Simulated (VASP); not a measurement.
# B (P6/mmm) in VASP: a series of runs

The runs below take B through single point, relaxation of cell and atoms, with BLYP.

All numbers are computed with VASP 6.6.1; they aren't measurements. Logs are shortened: lines on timing, memory, paths and dates and some standing lists are left out, and cuts for length are marked.

**1. The cell of the first run**

It takes space group P6/mmm (No. 191, hexagonal). The conventional cell has a = 2.886 Å, b = 2.886 Å, c = 2.899 Å, α = 90.00°, β = 90.00°, γ = 120.00°. Within 2.9 Å of B (site symmetry 6/mmm) lie 20 B at 2.21 to 2.90 Å. B (site symmetry -6m2) has 3 B at 1.67 Å within 2.2 Å.

**2. Single point, BLYP**

INCAR

```
SYSTEM = B
AGGAC    = 1.0          
AGGAX    = 1.0          
ALDAC    = 0.0          
ALDAX    = 1.0          
ALGO     = Normal         ! electronic algorithm
EDIFF    = 1E-6           ! SCF threshold, eV
ENCUT    = 520            ! plane-wave cutoff, eV
GGA      = B5             ! functional
ISIF     = 2              ! what is computed and relaxed
ISMEAR   = -1             ! smearing method
LASPH    = .True.         ! aspherical terms in the spheres
LCHARG   = .False.        ! write CHGCAR
LREAL    = .False.        ! projectors in reciprocal space
LWAVE    = .False.        ! write WAVECAR
NBANDS   = 12             ! bands
NELM     = 80             ! most SCF steps
PREC     = Accurate       ! precision mode
SIGMA    = 0.1            ! smearing width, eV
```

KPOINTS

```
k-points
0
Gamma
  17 17 14
  0 0 0
```

POSCAR

```
B
1.0
    2.8861125085      0.0000000000      0.0000000000
   -1.4430562542      2.4994467505      0.0000000000
    0.0000000000      0.0000000000      2.8992179082
B
3
Direct
    1.0000000000      1.0000000000      0.0000000000
    0.3333333333      0.6666666667      0.5000000000
    0.6666666667      0.3333333333      0.5000000000
```

Potentials or basis: VASP PAW PBE potentials, release 64 (B).

The run is started by

```console
cat potpaw_PBE.64/B/POTCAR > POTCAR
mpirun -np 1 vasp_std > vasp.out
```

OUTCAR:

```text
SYSTEM = B
   EDIFF = 1E-6
   ENCUT = 520
   GGA = B5
   ISIF = 2
   ISMEAR = -1
   LASPH = .True.
   LREAL = .False.
   NELM = 80
   PREC = Accurate

 ion  position               nearest neighbor table
   1  0.000  0.000  0.000-
   2  0.333  0.667  0.500-   3 1.67   3 1.67   3 1.67
   3  0.667  0.333  0.500-   2 1.67   2 1.67   2 1.67

  LATTYP: Found a hexagonal cell.
 ALAT       =     2.8861125085
 C/A-ratio  =     1.0045408485

  Lattice vectors:

 A1 = (   2.8861125085,   0.0000000000,   0.0000000000)
 A2 = (  -1.4430562542,   2.4994467505,   0.0000000000)
 A3 = (   0.0000000000,   0.0000000000,   2.8992179082)

Analysis of symmetry for initial positions (statically):
=====================================================================
 Subroutine PRICEL returns:
 Original cell was already a primitive cell.

 Routine SETGRP: Setting up the symmetry group for a
 hexagonal supercell.

 Subroutine GETGRP returns: Found 24 space group operations
 (whereof 24 operations were pure point group operations)
 out of a pool of 24 trial point group operations.

The static configuration has the point symmetry D_6h.

Analysis of symmetry for dynamics (positions and initial velocities):
=====================================================================
 Subroutine PRICEL returns:
 Original cell was already a primitive cell.

 Routine SETGRP: Setting up the symmetry group for a
 hexagonal supercell.

 Subroutine GETGRP returns: Found 24 space group operations
 (whereof 24 operations were pure point group operations)
 out of a pool of 24 trial point group operations.

The dynamic configuration has the point symmetry D_6h.

 Subroutine INISYM returns: Found 24 space group operations
 (whereof 24 operations are pure point group operations),
 and found     1 'primitive' translations

----------------------------------------------------------------------------------------

                                     Primitive cell

  volume of cell :      20.9140

  direct lattice vectors                    reciprocal lattice vectors
     2.886112509  0.000000000  0.000000000     0.346486839  0.200044270  0.000000000
    -1.443056254  2.499446751  0.000000000     0.000000000  0.400088540  0.000000000
     0.000000000  0.000000000  2.899217908     0.000000000  0.000000000  0.344920607

  length of vectors
     2.886112509  2.886112508  2.899217908     0.400088540  0.400088540  0.344920607

  position of ions in fractional coordinates (direct lattice)
     0.000000000  0.000000000  0.000000000
     0.333333333  0.666666667  0.500000000
     0.666666667  0.333333333  0.500000000

  ion indices of the primitive-cell ions
   primitive index   ion index
                 1           1
                 2           2
                 3           3

----------------------------------------------------------------------------------------

 KPOINTS: k-points

Automatic generation of k-mesh.
 Grid dimensions read from file:
 generate k-points for:   17   17   14

 Generating k-lattice:

  Cartesian coordinates                     Fractional coordinates (reciprocal lattice)
     0.020381579  0.011767310  0.000000000     0.058823529  0.000000000  0.000000000
     0.000000000  0.023534620  0.000000000     0.000000000  0.058823529  0.000000000
     0.000000000  0.000000000  0.024637186     0.000000000  0.000000000  0.071428571

  Length of vectors
     0.023534620  0.023534620  0.024637186

  Shift w.r.t. Gamma in fractional coordinates (k-lattice)
     0.000000000  0.000000000  0.000000000

 Subroutine IBZKPT returns following result:
 ===========================================

 Found    264 irreducible k-points:

 Following reciprocal coordinates:
            Coordinates               Weight
  0.000000  0.000000  0.000000      1.000000
  0.058824  0.000000  0.000000      6.000000
  0.117647  0.000000  0.000000      6.000000
  0.176471  0.000000  0.000000      6.000000
  0.235294  0.000000  0.000000      6.000000
  0.294118  0.000000  0.000000      6.000000
[... 16 lines left out ...]
  0.411765  0.117647  0.000000     12.000000
  0.176471  0.176471  0.000000      6.000000
 [... further k-points ...]
   k-points           NKPTS =    264   k-points in BZ     NKDIM =    264   number of bands    NBANDS=     12
   number of dos      NEDOS =    301   number of ions     NIONS =      3
   total plane-waves  NPLWV =  13824
   dimension x,y,z NGX =    24 NGY =   24 NGZ =   24
   dimension x,y,z NGXF=    48 NGYF=   48 NGZF=   48
   ions per type =               3
   NGX,Y,Z   is equivalent  to a cutoff of  13.82, 13.82, 13.76 a.u.
   NGXF,Y,Z  is equivalent  to a cutoff of  27.65, 27.65, 27.52 a.u.
 SYSTEM =  B
   PREC   = accura    normal or accurate (medium, high low for compatibility)
   ISTART =      0    job   : 0-new  1-cont  2-samecut
   ICHARG =      2    charge: 1-file 2-atom 10-const
   ISPIN  =      1    spin polarized calculation?
   LNONCOLLINEAR =      F non collinear calculations
   LSORBIT =      F    spin-orbit coupling
   LASPH  =      T    aspherical Exc in radial PAW
   ENCUT  =  520.0 eV  38.22 Ry    6.18 a.u.   5.37  5.37  5.39*2*pi/ulx,y,z
   NELM   =     80;   NELMIN=  2; NELMDL= -5     # of ELM steps
   EDIFF  = 0.1E-05   stopping-criterion for ELM
   LREAL  =      F    real-space projection
   EDIFFG = 0.1E-04   stopping-criterion for IOM
   NSW    =      0    number of steps for IOM
   IBRION =     -1    ionic relax: 0-MD 1-quasi-New 2-CG
   NFREE  =      0    steps in history (QN), initial steepest desc. (CG)
   ISIF   =      2    stress and relaxation
   ISYM   =      2    0-nonsym 1-usesym 2-fastsym
   POTIM  = 0.5000    time-step for ionic-motion
   TEBEG  =    0.0;   TEEND  =   0.0 temperature during run
   PSTRESS=    0.0 pullay stress
   NELECT =       9.0000    total number of electrons
   NUPDOWN=      -1.0000    fix difference up-down
   EMIN   =  10.00;   EMAX   =-10.00  energy-range for DOS
   EFERMI =   0.00;   METHOD = LEGACY
   ISMEAR =    -1;   SIGMA  =   0.10  broadening in eV -4-tet -1-fermi 0-gaus
   EFERMI_NEDOS =   21; number of points for ismear=-14 and -15
   IALGO  =     38    algorithm
   IMIX   =      4    mixing-type and parameters
     AMIX     =   0.40;   BMIX     =  1.00
     AMIX_MAG =   1.60;   BMIX_MAG =  1.00
  volume/ion in A,a.u.               =       6.97        47.04
  Fermi-wavevector in a.u.,A,eV,Ry     =   1.235975  2.335654 20.784723  1.527634
  Thomas-Fermi vector in A             =   2.370602
   LORBIT       =      0    0 simple, 1 ext, 2 COOP (PROOUT), +10 PAW based schemes
   GGA     = B5    functional components
   LHFCALC =     F    Hartree Fock is set to
   AEXX    =    0.0000 exact exchange contribution
   IVDW    =     0    specifies the selected vdW correction
   LEPSILON=     F    determine dielectric tensor
   LRPA    =     F    only Hartree local field effects (RPA)
 non-spin polarized calculation
  energy-cutoff  :      520.00
  volume of cell :       20.91
 maximum number of plane-waves:       581
 NGX is ok and might be reduce to    24
   NGX = 11   NGY = 11   NGZ = 11

 number of electron       9.0000000 magnetization

 Free energy of the ion-electron system (eV)
  ---------------------------------------------------
  ext. energy  EPLUGINS =         0.00000000
  ---------------------------------------------------
  free energy    TOTEN  =       -14.74329469 eV

  energy without entropy =      -14.72812340  energy(sigma->0) =      -14.73570905

 E-fermi :   8.0122     XC(G=0): -11.4584

 val. band max:        8.0046430394   @ k =   0.1765   0.1765   0.4286
 cond. band min:       8.0305465204   @ k =   0.2941   0.2353   0.2143
 fundamental gap:      0.0259034810
 Fermi energy:         8.0121850378

 k-point     1 :       0.0000    0.0000    0.0000
  band No.  band energies     occupation
      1      -8.2274      2.00000
      2       3.7823      2.00000
      3       7.0674      1.99984
      4       7.0674      1.99984
      5       9.1442      0.00002
      6       9.1442      0.00002
      7       9.5886      0.00000
      8      17.7808      0.00000
      9      18.2591      0.00000
     10      18.3098      0.00000
     11      19.9414      0.00000
     12      21.1200      0.00000

 k-point     2 :       0.0588    0.0000    0.0000
  band No.  band energies     occupation
      1      -8.1619      2.00000
      2       3.8594      2.00000
      3       6.4685      2.00000
      4       6.6228      2.00000
      5       9.3441      0.00000
      6       9.6643      0.00000
      7       9.7127      0.00000
      8      17.8718      0.00000
      9      18.1387      0.00000
     10      18.4956      0.00000
     11      19.7235      0.00000
     12      21.0886      0.00000

 k-point     3 :       0.1176    0.0000    0.0000
  band No.  band energies     occupation
      1      -7.9656      2.00000
      2       4.0903      2.00000
      3       5.2291      2.00000
      4       5.8283      2.00000
      5       9.4794      0.00000
      6      10.0676      0.00000
      7      10.6710      0.00000
      8      17.6304      0.00000
      9      18.0002      0.00000
     10      19.0489      0.00000
     11      19.1347      0.00000
     12      21.0263      0.00000
[... 286 lines left out ...]
 k-point    23 :       0.4118    0.1176    0.0000
  band No.  band energies     occupation
      1      -3.9119      2.00000
      2      -2.8034      2.00000
      3       1.8328      2.00000
      4       8.7807      0.00092
      5      10.1317      0.00000
      6      10.2325      0.00000
      7      12.5091      0.00000
      8      14.1988      0.00000
      9      14.8410      0.00000
     10      15.3929      0.00000
     11      22.5250      0.00000
     12      26.8199      0.00000

 k-point    24 :       0.1765    0.1765    0.0000
  band No.  band energies     occupation
      1      -6.4680      2.00000
      2       1.8250      2.00000
      3       1.8633      2.00000
      4       5.8458      2.00000
      5      10.2763      0.00000
      6      11.8613      0.00000
      7      12.9719      0.00000
      8      14.7824      0.00000
      9      15.7340      0.00000
     10      17.1126      0.00000
     11      18.7982      0.00000
     12      24.4214      0.00000

 [... further k-points ...]
[... 5 lines left out ...]
  --------------------------------------------------------------------------------------
  -------------------------------------------------------------------------------------
  Total       -0.0147279     -0.0147279      0.0287914     -0.0000000      0.0000000      0.0000000
  in kB       -1.1282719     -1.1282719      2.2056468     -0.0000000      0.0000000      0.0000000
  external PRESSURE =      -0.0169657 kB  Pullay stress =       0.0000000 kB

 VOLUME and BASIS-vectors are now :
 -----------------------------------------------------------------------------
  energy-cutoff  :      520.00
  volume of cell :       20.91
      direct lattice vectors                 reciprocal lattice vectors
     2.886112509  0.000000000  0.000000000     0.346486839  0.200044270  0.000000000
    -1.443056254  2.499446751  0.000000000     0.000000000  0.400088540  0.000000000
     0.000000000  0.000000000  2.899217908     0.000000000  0.000000000  0.344920607

 POSITION                                       TOTAL-FORCE (eV/Angst)
 -----------------------------------------------------------------------------------
      0.00000      0.00000      0.00000        -0.000000      0.000000      0.000000
     -0.00000      1.66630      1.44961        -0.000000      0.000000      0.000000
      1.44306      0.83315      1.44961         0.000000     -0.000000      0.000000
 -----------------------------------------------------------------------------------
    total drift:                                0.000000     -0.000000      0.000000

  FREE ENERGIE OF THE ION-ELECTRON SYSTEM (eV)
  ---------------------------------------------------
  free  energy   TOTEN  =       -14.7432946878 eV

  energy  without entropy=      -14.7281234040  energy(sigma->0) =      -14.73570905
```

Run time: 61 s. Hardware: 1 thread of Intel Xeon 8259CL, shared host; peak memory 0.17 GiB.

What came out:

| Property | Result |
| --- | --- |
| Free energy | -14.7433 eV |
| Pressure | 0.0 GPa |

Levels at points of the mesh, in eV from the Fermi level:
| k point | band 2 | band 3 | band 4 | band 5 | band 6 | band 7 |
| --- | --- | --- | --- | --- | --- | --- |
| (0.00, 0.00, 0.00) | -4.23 | -0.94 | -0.94 | 1.13 | 1.13 | 1.58 |
| (0.00, 0.00, 0.50) | -11.69 | -0.23 | -0.23 | 3.70 | 3.70 | 6.87 |

Caveat: the PAW data sets were made with another functional, which shifts forces and pressure a little.

[end of part 1 of 2]
